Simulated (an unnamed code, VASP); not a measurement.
**Cd: VASP beside the unnamed code**

INCAR

```
PREC = Accurate
ENCUT = 600
EDIFF = 1E-6
ISMEAR = 0
SIGMA = 0.1
LREAL = F
LASPH = T
NELM = 100
ALGO = Fast
ISIF = 3
LWAVE = F
LCHARG = F
GGA = PE
IBRION = 2
NSW = 100
EDIFFG = -0.01
```

Contents of KPOINTS:

```
Automatic mesh
0
Gamma
  21 21 18
```

Contents of POSCAR:

```
Cd
1.0
    3.1182016165      0.0000000000      0.0000000000
   -1.5591008082      2.7004418140      0.0000000000
    0.0000000000      0.0000000000      3.0265551010
Cd
1
Direct
    0.0000000000      0.0000000000      0.0000000000
```

Input for the unnamed code:

```yaml
crystal:
  lattice:
    - [3.1182016165, 0.0, 0.0]
    - [-1.5591008082, 2.700441814, 0.0]
    - [0.0, 0.0, 3.026555101]
  atoms:
    - { symbol: Cd, position: [0.0, 0.0, 0.0] }
basis:
  ecutwfc: 420
kpoints:
  mp_grid: { grid: [21, 21, 18] }
hamiltonian:
  xc: pbe
scf:
  occupations: { method: gaussian, width: 0.1 }
output:
  forces: true
  stress: true
  eigenvalues: true
relax:
  adjacent_minimum: "off"
  f_tol: 0.01
  max_steps: 80
  cell: { stress_tol: 0.05 }
```

Alike in both runs: task relaxation of cell and atoms; functional PBE; k mesh 21 × 21 × 18; occupations gaussian, width 0.1 eV; no spin polarisation.

|  | VASP | unnamed code |
| --- | --- | --- |
| version | VASP 6.6.1 | unnamed code |
| potentials or method | VASP PAW PBE potentials, release 64 (Cd) | scalar-relativistic, plane waves, PAW |
| plane-wave cutoff (eV) | 600 | 420 |
| valence electrons in the cell | 12 | 20 |

VASP gave:

```
gap on the k mesh at the Fermi level, each at its own relaxed structure (eV)  : none
relaxed volume (Å³/atom)                                                      : 25.32
relaxed length of the cell vector where the two differ most in proportion (Å) : 3.048
```

Problem. Which values does the unnamed code return?

Solution. gap on the k mesh at the Fermi level, each at its own relaxed structure (eV): none; relaxed volume (Å³/atom): 25.25; relaxed length of the cell vector where the two differ most in proportion (Å): 3.042.

A gap of «none» marks a metal or a gap that the smearing closes. VASP's potentials hold 12 valence electrons a cell and the unnamed code's 20, so a difference there can come from the potentials and not from the codes.
